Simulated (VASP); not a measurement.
Write the native input for VASP 6.6.1 that does the following.

* Task: single point
* Functional: PBE
* Potentials or basis: VASP PAW PBE potentials, release 64 (Li_sv, F)
* Cutoff: 520 eV
* k mesh: 4 × 4 × 4
* Occupations: gaussian, width 0.1 eV
* Spin: no spin polarisation
* Dipole correction: no
* Further INCAR settings: ALGO = Normal; EDIFF = 1e-07; NBANDS = 30

The structure of LiF lies in POSCAR:

```
LiF
1.0
    0.0028594668     -0.0009293826      4.0242587023
   -3.3370468720      3.3037907045      2.0092723642
   -3.3271459462     -3.2955645391      2.0107847326
Li F
4 4
Direct
    0.6461745042      0.2071444204      0.5004118929
    0.1451644055      0.5021250461      0.2073559097
    0.8547184518      0.4980080275      0.7926436943
    0.3538820269      0.7927741742      0.4995443829
    0.1497790627      0.1995390537      0.5008976458
    0.8501885266      0.8005339265      0.4991628531
    0.6488554393      0.5026477316      0.1996805274
    0.3512375831      0.4972276200      0.8003030940
```

These files were run (other wordings do the same):

INCAR

```
SYSTEM = LiF
PREC = Accurate
ENCUT = 520
EDIFF = 1E-7
ISMEAR = 0
SIGMA = 0.1
LREAL = .False.
LASPH = .True.
NELM = 80
ALGO = Normal
ISIF = 2
LWAVE = .False.
LCHARG = .True.
GGA = PE
LELF = .True.
LVHAR = .True.
NBANDS = 30
```

KPOINTS

```
Automatic mesh
0
Gamma
  4 4 4
  0 0 0
```

Potentials or basis: VASP PAW PBE potentials, release 64 (Li_sv, F).

The run is started by

```sh
$ cat potpaw_PBE.64/Li_sv/POTCAR potpaw_PBE.64/F/POTCAR > POTCAR
$ mpirun -np 1 vasp_std > vasp.out
```

It gave:

```json
{
  "Largest force": "0.006 eV/Å",
  "Band gap on the k mesh": "6.91 eV"
}
```

Caveat: the k points lie up to 0.46 Å⁻¹ apart.

It took 54 s on 1 thread of Intel(R) Xeon(R) 6975P-C (Granite Rapids) (shared host), peak memory 0.23 GiB.
